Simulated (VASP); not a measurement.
# Li5NbO5 (C2/m) in VASP: further runs, part 2 of 2

VASP 6.6.1. The steps go on from the part before.

## 6. Single point, LDA

This run uses another cell than the first one, of 9.09 Å³/atom.

Input file INCAR:

```
PREC = Accurate ; ENCUT = 750
EDIFF = 1E-6 ; ISMEAR = 0
SIGMA = 0.05 ; LREAL = F
LASPH = T ; NELM = 120
ALGO = Normal ; ISIF = 2
LWAVE = F ; LCHARG = F
GGA = CA ; NBANDS = 40
GGA_COMPAT = F
```

Input file KPOINTS:

```
Automatic mesh
0
Gamma
  6 6 4
```

Input file POSCAR:

```
Li5NbO5
1.0
    4.7204074502     -1.9738976616      0.0017236585
    4.7204074502      1.9738976616      0.0017236585
   -1.8219846988      0.0000000000      5.3667569358
Li Nb O
5 1 5
Direct
    0.7109411516      0.7109411516      0.3440026628
    0.6906897028      0.6906897028      0.8611561737
    0.0000000000      0.0000000000      0.5000000000
    0.3093102972      0.3093102972      0.1388438263
    0.2890588484      0.2890588484      0.6559973372
    0.0000000000      0.0000000000      0.0000000000
    0.8518447009      0.8518447009      0.1741806758
    0.8410908504      0.8410908504      0.6794328431
    0.5000000000      0.5000000000      0.0000000000
    0.1589091496      0.1589091496      0.3205671569
    0.1481552991      0.1481552991      0.8258193242
```

Potentials or basis: VASP PAW LDA potentials, release 64 (Li_sv, Nb_sv, O).

Command:

```bash
$ cat potpaw_LDA.64/Li_sv/POTCAR potpaw_LDA.64/Nb_sv/POTCAR potpaw_LDA.64/O/POTCAR > POTCAR
$ mpirun -np 1 vasp_std > vasp.out
```

OUTCAR:

```text
PREC = Accurate
   ENCUT = 750
   EDIFF = 1E-6
   ISMEAR = 0
   LREAL = F
   LASPH = T
   NELM = 120
   ISIF = 2
   GGA = CA

 ion  position               nearest neighbor table
   1  0.711  0.711  0.344-   7 1.88   8 1.90  10 2.03  10 2.03   3 2.58   5 2.59   5 2.59
   2  0.691  0.691  0.861-   7 1.93   8 2.00  11 2.01  11 2.01   9 2.18   4 2.55   4 2.55   6 2.77

   3  0.000  0.000  0.500-   7 1.93  11 1.93  10 2.07   8 2.07   1 2.58   5 2.58
   4  0.309  0.309  0.139-  11 1.93  10 2.00   7 2.01   7 2.01   9 2.18   2 2.55   2 2.55   6 2.77

   5  0.289  0.289  0.656-  11 1.88  10 1.90   8 2.03   8 2.03   3 2.58   1 2.59   1 2.59
   6  0.000  0.000  0.000-   8 1.95  10 1.95   7 1.95  11 1.95   9 1.97   9 1.97   2 2.77   4 2.77

   7  0.852  0.852  0.174-   1 1.88   3 1.93   2 1.93   6 1.95   4 2.01   4 2.01
   8  0.841  0.841  0.679-   1 1.90   6 1.95   2 2.00   5 2.03   5 2.03   3 2.07
   9  0.500  0.500  0.000-   6 1.97   6 1.97   2 2.18   4 2.18
  10  0.159  0.159  0.321-   5 1.90   6 1.95   4 2.00   1 2.03   1 2.03   3 2.07
  11  0.148  0.148  0.826-   5 1.88   3 1.93   4 1.93   6 1.95   2 2.01   2 2.01

  LATTYP: Found a base centered monoclinic cell.
 ALAT       =     9.4408155298
 B/A-ratio  =     0.4181625317
 C/A-ratio  =     0.6003296657
 COS(beta)  =    -0.3211278814

  Lattice vectors:

 A1 = (   4.7204074502,  -1.9738976616,   0.0017236585)
 A2 = (   4.7204074502,   1.9738976616,   0.0017236585)
 A3 = (  -1.8219846988,   0.0000000000,   5.3667569358)

Analysis of symmetry for initial positions (statically):
=====================================================================
 Subroutine PRICEL returns:
 Original cell was already a primitive cell.

 Routine SETGRP: Setting up the symmetry group for a
 base centered monoclinic supercell.

 Subroutine GETGRP returns: Found  4 space group operations
 (whereof  4 operations were pure point group operations)
 out of a pool of  4 trial point group operations.

The static configuration has the point symmetry C_2h.

Analysis of symmetry for dynamics (positions and initial velocities):
[... 160 lines left out ...]
 non-spin polarized calculation
 Gauss-broadening in eV      SIGMA  =   0.05
  energy-cutoff  :      750.00
  volume of cell :      100.02
 maximum number of plane-waves:      4687
 NGX is ok and might be reduce to    48

 number of electron      58.0000004 magnetization

 Free energy of the ion-electron system (eV)
  ---------------------------------------------------
  ext. energy  EPLUGINS =         0.00000000
  ---------------------------------------------------
  free energy    TOTEN  =       -76.40532974 eV

  energy without entropy =      -76.40532974  energy(sigma->0) =      -76.40532974

 E-fermi :   3.1733     XC(G=0): -10.7813

 val. band max:        2.8148609822   @ k =   0.0000   0.0000   0.0000
 cond. band min:       6.0593839028   @ k =   0.0000   0.0000   0.0000
 fundamental gap:      3.2445229206
 Fermi energy:         3.1732926024

 k-point     1 :       0.0000    0.0000    0.0000
  band No.  band energies     occupation
      1     -51.0215      2.00000
      2     -39.1957      2.00000
      3     -38.9511      2.00000
      4     -38.8918      2.00000
      5     -38.5071      2.00000
      6     -38.4617      2.00000
[... 1021 lines left out ...]
     39      13.6997      0.00000
     40      13.9027      0.00000

 [... further k-points ...]

------------------------ aborting loop because EDIFF is reached ----------------------------------------

  FORCE on cell =-STRESS in cart. coord.  units (eV):
  Direction    XX          YY          ZZ          XY          YZ          ZX
  --------------------------------------------------------------------------------------
  -------------------------------------------------------------------------------------
  Total        1.6096660      1.4306968      1.6670567      0.0000000      0.0000000      0.0264072
  in kB       25.7837734     22.9170296     26.7030631      0.0000000      0.0000000      0.4229936
  external PRESSURE =      25.1346220 kB  Pullay stress =       0.0000000 kB

 VOLUME and BASIS-vectors are now :
 -----------------------------------------------------------------------------
  energy-cutoff  :      750.00
  volume of cell :      100.02
      direct lattice vectors                 reciprocal lattice vectors
     4.720407450 -1.973897662  0.001723659     0.105909930 -0.253305939  0.035955844
     4.720407450  1.973897662  0.001723659     0.105909930  0.253305939  0.035955844
    -1.821984699  0.000000000  5.366756936    -0.000068031  0.000000000  0.186309173

 POSITION                                       TOTAL-FORCE (eV/Angst)
 -----------------------------------------------------------------------------------
      6.08510      0.00000      1.84863        -0.035326      0.000000      0.004574
      4.95166      0.00000      4.62400        -0.024625      0.000000     -0.029859
     -0.91099      0.00000      2.68338        -0.000000      0.000000      0.000000
      2.66717      0.00000      0.74621         0.024625      0.000000      0.029859
      1.53373      0.00000      3.52157         0.035326      0.000000     -0.004574
      0.00000      0.00000      0.00000        -0.000000     -0.000000      0.000000
      7.72475      0.00000      0.93772        -0.202266      0.000000      0.114625
      6.70267      0.00000      3.64925        -0.106812      0.000000     -0.219393
      4.72041      0.00000      0.00172        -0.000000      0.000000      0.000000
      0.91616      0.00000      1.72095         0.106812      0.000000      0.219393
     -0.10592      0.00000      4.43248         0.202266      0.000000     -0.114625
 -----------------------------------------------------------------------------------
    total drift:                                0.000000      0.000000      0.000000

  FREE ENERGIE OF THE ION-ELECTRON SYSTEM (eV)
  ---------------------------------------------------
  free  energy   TOTEN  =       -76.4053297368 eV

  energy  without entropy=      -76.4053297368  energy(sigma->0) =      -76.40532974
```

OSZICAR:

```text
N       E                     dE             d eps       ncg     rms          rms(c)
DAV:   1     0.712436605221E+03    0.71244E+03   -0.35756E+04  3760   0.206E+03
DAV:   2    -0.118183127484E+02   -0.72425E+03   -0.68798E+03  4336   0.586E+02
DAV:   3    -0.823608338422E+02   -0.70543E+02   -0.69782E+02  5696   0.165E+02
DAV:   4    -0.899518542560E+02   -0.75910E+01   -0.75385E+01  6856   0.467E+01
DAV:   5    -0.906143435774E+02   -0.66249E+00   -0.66225E+00  5488   0.106E+01    0.223E+01
DAV:   6    -0.765451414321E+02    0.14069E+02   -0.49990E+01  5800   0.451E+01    0.711E+00
DAV:   7    -0.765753166445E+02   -0.30175E-01   -0.59808E+00  5912   0.119E+01    0.480E+00
DAV:   8    -0.764180523516E+02    0.15726E+00   -0.71771E-01  5792   0.495E+00    0.130E+00
DAV:   9    -0.764054908389E+02    0.12562E-01   -0.87059E-02  6080   0.176E+00    0.509E-01
DAV:  10    -0.764046053147E+02    0.88552E-03   -0.22476E-02  5696   0.887E-01    0.228E-01
DAV:  11    -0.764051304619E+02   -0.52515E-03   -0.30685E-03  6080   0.327E-01    0.866E-02
DAV:  12    -0.764052886102E+02   -0.15815E-03   -0.54911E-04  5824   0.154E-01    0.429E-02
DAV:  13    -0.764053330014E+02   -0.44391E-04   -0.77277E-05  6096   0.507E-02    0.234E-02
DAV:  14    -0.764053289455E+02    0.40560E-05   -0.24623E-05  5696   0.341E-02    0.756E-03
DAV:  15    -0.764053297368E+02   -0.79130E-06   -0.22818E-06  3848   0.105E-02
   1 F= -.76405330E+02 E0= -.76405330E+02  d E =-.565065E-25
```

stdout:

```text
POSCAR found type information on POSCAR LiNbO
 POSCAR found :  3 types and      11 ions
 scaLAPACK will be used
 LDA part: xc-table for (Slater(with rela. corr.)+CA(PZ))
 , standard interpolation
 POSCAR, INCAR and KPOINTS ok, starting setup
 FFT: planning ... GRIDC
 FFT: planning ... GRID_SOFT
 FFT: planning ... GRID
 WAVECAR not read
 entering main loop
```

It took 9.5 min on 1 thread of Oxide Virtual Turin-like, shared host; peak memory 0.41 GiB.

What came out:

| Item | Value |
| --- | --- |
| Free energy | -76.4053 eV |
| Pressure | 2.5 GPa |
| Largest force | 0.244 eV/Å |
| Band gap on the k mesh | 3.24 eV |

Forces in eV/Å, atoms in the order of the input:
```
Li  -0.035  0.000  0.005
Li  -0.025  0.000 -0.030
Li   0.000  0.000  0.000
Li   0.025  0.000  0.030
Li   0.035  0.000 -0.005
Nb   0.000  0.000  0.000
O   -0.202  0.000  0.115
O   -0.107  0.000 -0.219
O    0.000  0.000  0.000
O    0.107  0.000  0.219
O    0.202  0.000 -0.115
```

## 7. Summary

```csv
cell,gap on the mesh (eV),pressure (GPa),largest force (eV/Å)
"a = 5.032, b = 5.032, c = 5.574 Å, angles 107.2, 107.2, 45.4°, 11 atoms, atomic positions A",3.45,18.8,4.88
"a = 5.032, b = 5.032, c = 5.574 Å, angles 107.2, 107.2, 45.4°, 11 atoms, atomic positions B",2.88,8.4,2.33
"a = 5.032, b = 5.032, c = 5.574 Å, angles 107.2, 107.2, 45.4°, 11 atoms, atomic positions C",3.43,15.6,3.18
"a = 5.116, b = 5.116, c = 5.668 Å, angles 107.2, 107.2, 45.4°, 11 atoms, atomic positions D",3.26,4.5,1.50
"a = 5.116, b = 5.116, c = 5.668 Å, angles 107.2, 107.2, 45.4°, 11 atoms, atomic positions E",3.24,2.5,0.24
```

Alike in all rows: task single point; level LDA; potentials or basis VASP PAW LDA potentials, release 64 (Li_sv, Nb_sv, O); no spin polarisation; k mesh 6 × 6 × 4; cutoff (eV) 750; smearing gaussian 0.05 eV.

Caveats: forces of over 1 eV/Å act on the atoms, so gaps and moduli don't describe the material at rest (at least some runs); the stress differs along the axes, from 12 to 26 GPa (at least some runs); the stress differs along the axes, from 3 to 12 GPa (at least some runs); the stress differs along the axes, from 12 to 20 GPa (at least some runs); the cell stands under pressure (at least some runs).

Absolute energies hang on the potentials; compare differences alone.
